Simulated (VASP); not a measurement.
# MoS2 (v_r2.a) in VASP: single point with PBEsol+D3(BJ)

Aim: the single point of MoS2 (v_r2.a) with PBEsol+D3(BJ).

Everything below comes from runs of VASP 6.6.1. Logs are shortened: lines on timing, memory, paths and dates and some standing lists are left out, and cuts for length are marked.

### 1 The cell of the first run

The cell holds a slab with vacuum, 12 atoms: a = 6.164 Å, b = 6.164 Å, c = 22.720 Å, α = 90.00°, β = 90.00°, γ = 120.00°.

### 2 Single point, PBEsol+D3(BJ)

File INCAR:

```
SYSTEM = MoS2
ALGO = Normal
DIPOL = 0.5 0.5 0.401
EDIFF = 1E-7
ENCUT = 520
GGA = PS
IDIPOL = 3
ISIF = 2
ISMEAR = 0
IVDW = 12
LASPH = .True.
LCHARG = .False.
LDIPOL = .True.
LREAL = .False.
LWAVE = .False.
NBANDS = 64
NELM = 100
PREC = Accurate
SIGMA = 0.04
```

File KPOINTS:

```
k-points
0
Gamma
  6 6 1
  0 0 0
```

File POSCAR:

```
MoS2
1.0
    6.1640628806      0.0000000000      0.0000000000
   -3.0820314403      5.3382350841      0.0000000000
    0.0000000000      0.0000000000     22.7200000000
S Mo
8 4
Direct
    0.3333330000      0.1666670000      0.3317126884
    0.3324803510      0.6653866421      0.3316765728
    0.8326461392      0.1668171674      0.3317109285
    0.8335565738      0.6676132481      0.3316322098
    0.3343873251      0.1667948266      0.4707075512
    0.3317538049      0.6638360369      0.4704784795
    0.8322730794      0.1666975893      0.4707883527
    0.8346634540      0.6696103403      0.4696950799
    0.1657291719      0.3319129681      0.4011275599
    0.1674614421      0.8336132799      0.4009997799
    0.6670796148      0.3343001668      0.4011167977
    0.6657071203      0.8336030977      0.4010185805
```

Potentials or basis: VASP PAW PBE potentials, release 64 (S, Mo_sv).

Launch:

```sh
cat potpaw_PBE.64/S/POTCAR potpaw_PBE.64/Mo_sv/POTCAR > POTCAR
mpirun -np 1 vasp_std > vasp.out
```

OUTCAR:

```text
SYSTEM = MoS2
   EDIFF = 1E-7
   ENCUT = 520
   GGA = PS
   ISIF = 2
   ISMEAR = 0
   IVDW = 12
   LASPH = .True.
   LREAL = .False.
   NELM = 100
   PREC = Accurate
 IVDW          = 12

 ion  position               nearest neighbor table
   1  0.333  0.167  0.332-  10 2.37   9 2.38  11 2.38
   2  0.332  0.665  0.332-  10 2.38  12 2.38   9 2.38
   3  0.833  0.167  0.332-  12 2.38  11 2.38   9 2.38
   4  0.834  0.668  0.332-  11 2.38  10 2.38  12 2.38
   5  0.334  0.167  0.471-  11 2.38  10 2.38   9 2.38
   6  0.332  0.664  0.470-   9 2.37  12 2.38  10 2.38
   7  0.832  0.167  0.471-  11 2.38   9 2.38  12 2.38
   8  0.835  0.670  0.470-  10 2.36  12 2.37  11 2.37
   9  0.166  0.332  0.401-   6 2.37   1 2.38   3 2.38   2 2.38   7 2.38   5 2.38  10 3.08  12 3.08
                            11 3.08  11 3.08  12 3.09  10 3.09
  10  0.167  0.834  0.401-   8 2.36   1 2.37   2 2.38   4 2.38   5 2.38   6 2.38  12 3.07   9 3.08
                            11 3.08  11 3.08   9 3.09  12 3.09
  11  0.667  0.334  0.401-   8 2.37   3 2.38   5 2.38   4 2.38   1 2.38   7 2.38   9 3.08  10 3.08
                            12 3.08  12 3.08  10 3.08   9 3.08
  12  0.666  0.834  0.401-   8 2.37   3 2.38   2 2.38   4 2.38   6 2.38   7 2.38  10 3.07   9 3.08
                            11 3.08  11 3.08   9 3.09  10 3.09

  LATTYP: Found a hexagonal cell.
 ALAT       =     6.1640628806
 C/A-ratio  =     3.6858806343

  Lattice vectors:

 A1 = (   6.1640628806,   0.0000000000,   0.0000000000)
 A2 = (  -3.0820314403,   5.3382350841,   0.0000000000)
 A3 = (   0.0000000000,   0.0000000000,  22.7200000000)

Analysis of symmetry for initial positions (statically):
=====================================================================
 Subroutine PRICEL returns:
 Original cell was already a primitive cell.

 Routine SETGRP: Setting up the symmetry group for a
 hexagonal supercell.

 Subroutine GETGRP returns: Found  1 space group operations
 (whereof  1 operations were pure point group operations)
 out of a pool of 24 trial point group operations.

The static configuration has the point symmetry C_1 .

Analysis of symmetry for dynamics (positions and initial velocities):
=====================================================================
 Subroutine PRICEL returns:
 Original cell was already a primitive cell.

 Routine SETGRP: Setting up the symmetry group for a
 hexagonal supercell.

 Subroutine GETGRP returns: Found  1 space group operations
 (whereof  1 operations were pure point group operations)
 out of a pool of 24 trial point group operations.

The dynamic configuration has the point symmetry C_1 .

 Subroutine INISYM returns: Found  1 space group operations
 (whereof  1 operations are pure point group operations),
 and found     1 'primitive' translations

----------------------------------------------------------------------------------------

                                     Primitive cell

  volume of cell :     747.6065

  direct lattice vectors                    reciprocal lattice vectors
     6.164062881  0.000000000  0.000000000     0.162230662  0.093663916  0.000000000
    -3.082031440  5.338235084  0.000000000     0.000000000  0.187327831  0.000000000
     0.000000000  0.000000000 22.720000000     0.000000000  0.000000000  0.044014085

  length of vectors
     6.164062881  6.164062914 22.720000000     0.187327832  0.187327831  0.044014085

  position of ions in fractional coordinates (direct lattice)
     0.333333000  0.166667000  0.331712688
     0.332480351  0.665386642  0.331676573
     0.832646139  0.166817167  0.331710929
     0.833556574  0.667613248  0.331632210
     0.334387325  0.166794827  0.470707551
     0.331753805  0.663836037  0.470478480
     0.832273079  0.166697589  0.470788353
     0.834663454  0.669610340  0.469695080
     0.165729172  0.331912968  0.401127560
     0.167461442  0.833613280  0.400999780
     0.667079615  0.334300167  0.401116798
     0.665707120  0.833603098  0.401018581

  ion indices of the primitive-cell ions
   primitive index   ion index
                 1           1
                 2           2
                 3           3
                 4           4
                 5           5
                 6           6
                 7           7
                 8           8
                 9           9
                10          10
                11          11
                12          12

----------------------------------------------------------------------------------------

 KPOINTS: k-points

Automatic generation of k-mesh.
 Grid dimensions read from file:
 generate k-points for:    6    6    1

 Generating k-lattice:

  Cartesian coordinates                     Fractional coordinates (reciprocal lattice)
     0.027038444  0.015610653  0.000000000     0.166666667  0.000000000  0.000000000
     0.000000000  0.031221305  0.000000000     0.000000000  0.166666667  0.000000000
     0.000000000  0.000000000  0.044014085     0.000000000  0.000000000  1.000000000

  Length of vectors
     0.031221305  0.031221305  0.044014085

  Shift w.r.t. Gamma in fractional coordinates (k-lattice)
     0.000000000  0.000000000  0.000000000

 Subroutine IBZKPT returns following result:
 ===========================================

 Found     20 irreducible k-points:

 Following reciprocal coordinates:
            Coordinates               Weight
  0.000000  0.000000  0.000000      1.000000
  0.166667  0.000000  0.000000      2.000000
  0.000000  0.166667  0.000000      2.000000
 -0.166667  0.166667  0.000000      2.000000
  0.333333  0.000000  0.000000      2.000000
  0.000000  0.333333  0.000000      2.000000
[... 12 lines left out ...]
  0.500000 -0.166667  0.000000      2.000000
  0.333333  0.333333  0.000000      2.000000
   k-points           NKPTS =     20   k-points in BZ     NKDIM =     20   number of bands    NBANDS=     64
   number of dos      NEDOS =    301   number of ions     NIONS =     12
   total plane-waves  NPLWV = 414720
   dimension x,y,z NGX =    48 NGY =   48 NGZ =  180
   dimension x,y,z NGXF=    96 NGYF=   96 NGZF=  360
   ions per type =               8   4
   NGX,Y,Z   is equivalent  to a cutoff of  12.95, 12.95, 13.17 a.u.
   NGXF,Y,Z  is equivalent  to a cutoff of  25.89, 25.89, 26.34 a.u.
 SYSTEM =  MoS2
   PREC   = accura    normal or accurate (medium, high low for compatibility)
   ISTART =      0    job   : 0-new  1-cont  2-samecut
   ICHARG =      2    charge: 1-file 2-atom 10-const
   ISPIN  =      1    spin polarized calculation?
   LNONCOLLINEAR =      F non collinear calculations
   LSORBIT =      F    spin-orbit coupling
   LASPH  =      T    aspherical Exc in radial PAW
   ENCUT  =  520.0 eV  38.22 Ry    6.18 a.u.  11.46 11.46 42.24*2*pi/ulx,y,z
   NELM   =    100;   NELMIN=  2; NELMDL= -5     # of ELM steps
   EDIFF  = 0.1E-06   stopping-criterion for ELM
   LREAL  =      F    real-space projection
   EDIFFG = 0.1E-05   stopping-criterion for IOM
   NSW    =      0    number of steps for IOM
   IBRION =     -1    ionic relax: 0-MD 1-quasi-New 2-CG
   NFREE  =      0    steps in history (QN), initial steepest desc. (CG)
   ISIF   =      2    stress and relaxation
   ISYM   =      2    0-nonsym 1-usesym 2-fastsym
   POTIM  = 0.5000    time-step for ionic-motion
   TEBEG  =    0.0;   TEEND  =   0.0 temperature during run
   PSTRESS=    0.0 pullay stress
   NELECT =     104.0000    total number of electrons
   NUPDOWN=      -1.0000    fix difference up-down
   EMIN   =  10.00;   EMAX   =-10.00  energy-range for DOS
   EFERMI =   0.00;   METHOD = LEGACY
   ISMEAR =     0;   SIGMA  =   0.04  broadening in eV -4-tet -1-fermi 0-gaus
   EFERMI_NEDOS =   21; number of points for ismear=-14 and -15
   IALGO  =     38    algorithm
   IMIX   =      4    mixing-type and parameters
     AMIX     =   0.40;   BMIX     =  1.00
     AMIX_MAG =   1.60;   BMIX_MAG =  1.00
  volume/ion in A,a.u.               =      62.30       420.42
  Fermi-wavevector in a.u.,A,eV,Ry     =   0.848259  1.602976  9.789971  0.719543
  Thomas-Fermi vector in A             =   1.963894
   LORBIT       =      0    0 simple, 1 ext, 2 COOP (PROOUT), +10 PAW based schemes
   GGA     = PS    functional components
   LHFCALC =     F    Hartree Fock is set to
   AEXX    =    0.0000 exact exchange contribution
   IVDW    =    12    specifies the selected vdW correction
   LEPSILON=     F    determine dielectric tensor
   LRPA    =     F    only Hartree local field effects (RPA)
 non-spin polarized calculation
 Gauss-broadening in eV      SIGMA  =   0.04
  energy-cutoff  :      520.00
  volume of cell :      747.61
 maximum number of plane-waves:     20176
 NGX is ok and might be reduce to    48
   NGX = 23   NGY = 23   NGZ = 85

 dipolmoment           0.000000      0.000000     -0.000002 electrons x Angstroem

 number of electron     104.0000002 magnetization

 dipolmoment           0.000000      0.000000      0.000142 electrons x Angstroem

 Free energy of the ion-electron system (eV)
  ---------------------------------------------------
  ext. energy  EPLUGINS =         0.00000000
  ---------------------------------------------------
  free energy    TOTEN  =       -93.55774369 eV

  energy without entropy =      -93.55774369  energy(sigma->0) =      -93.55774369

 E-fermi :  -2.0442     XC(G=0):  -3.4878

 val. band max:       -2.2450307507   @ k =   0.3333   0.3333   0.0000
 cond. band min:      -0.3885894803   @ k =   0.3333   0.3333   0.0000
 fundamental gap:      1.8564412704
 Fermi energy:        -2.0441938488

 k-point     1 :       0.0000    0.0000    0.0000
  band No.  band energies     occupation
      1     -62.9078      2.00000
      2     -62.8512      2.00000
      3     -62.8494      2.00000
      4     -62.8485      2.00000
      5     -37.3376      2.00000
      6     -37.3358      2.00000
[... 1329 lines left out ...]
     63       0.6786      0.00000
     64       1.5734      0.00000

------------------------ aborting loop because EDIFF is reached ----------------------------------------

 vacuum level on the upper side and lower side of the slab       (xc-potential included)        -0.078        -0.078

 Edisp (eV)   -3.06620

 E8    (eV) :    -2.0100

  FORCE on cell =-STRESS in cart. coord.  units (eV):
  Direction    XX          YY          ZZ          XY          YZ          ZX
  --------------------------------------------------------------------------------------
  -------------------------------------------------------------------------------------
  Total       4.31533     4.31082     0.03771    -0.00343    -0.03723    -0.08070
  in kB       9.24808     9.23841     0.08082    -0.00735    -0.07978    -0.17294
  external pressure =        6.19 kB  Pullay stress =        0.00 kB

 VOLUME and BASIS-vectors are now :
 -----------------------------------------------------------------------------
  energy-cutoff  :      520.00
  volume of cell :      747.61
      direct lattice vectors                 reciprocal lattice vectors
     6.164062881  0.000000000  0.000000000     0.162230662  0.093663916  0.000000000
    -3.082031440  5.338235084  0.000000000     0.000000000  0.187327831  0.000000000
     0.000000000  0.000000000 22.720000000     0.000000000  0.000000000  0.044014085

 POSITION                                       TOTAL-FORCE (eV/Angst)
 -----------------------------------------------------------------------------------
      1.54101      0.88971      7.53651         0.024036      0.017716     -0.008191
     -0.00131      3.55199      7.53569         0.000272     -0.001384     -0.008801
      4.61835      0.89051      7.53647         0.005598      0.001799     -0.009177
      3.08049      3.56388      7.53468         0.000499     -0.003520      0.004411
      1.54712      0.89039     10.69448        -0.036402     -0.014887     -0.068229
     -0.00101      3.54371     10.68927        -0.004532      0.126246     -0.006629
      4.61642      0.88987     10.69631         0.021696     -0.010950     -0.087762
      3.08116      3.57454     10.67147        -0.001492     -0.110429      0.236023
     -0.00140      1.77183      9.11362         0.000104      0.027017      0.019431
     -1.53698      4.45002      9.11071         0.003709      0.003958     -0.014450
      3.08160      1.78457      9.11337        -0.019180     -0.047998     -0.035333
      1.53427      4.44997      9.11114         0.005693      0.012433     -0.021291
 -----------------------------------------------------------------------------------
    total drift:                                0.000024      0.000124      0.000936

  FREE ENERGIE OF THE ION-ELECTRON SYSTEM (eV)
  ---------------------------------------------------
  free  energy   TOTEN  =       -96.6239484585 eV

  energy  without entropy=      -96.6239484585  energy(sigma->0) =      -96.62394846

 vacuum level on the upper side and lower side of the slab         3.538         3.537
```

Wall time 39 min (1 thread of Intel Xeon Platinum 8259CL at 2.50GHz (Skylake/Cascade Lake), shared host); peak memory 1.2 GiB.

Results:

| Property | Result |
| --- | --- |
| Free energy | -96.6239 eV |
| Largest force | 0.261 eV/Å |
| Band gap on the k mesh | 1.86 eV |
| Dispersion energy per atom | -0.256 eV |

Forces on the atoms (eV/Å):
```
S    0.024  0.018 -0.008
S    0.000 -0.001 -0.009
S    0.006  0.002 -0.009
S    0.000 -0.004  0.004
S   -0.036 -0.015 -0.068
S   -0.005  0.126 -0.007
S    0.022 -0.011 -0.088
S   -0.001 -0.110  0.236
Mo   0.000  0.027  0.019
Mo   0.004  0.004 -0.014
Mo  -0.019 -0.048 -0.035
Mo   0.006  0.012 -0.021
```

Caveat: the PAW data sets were made with another functional, which shifts forces and pressure a little.
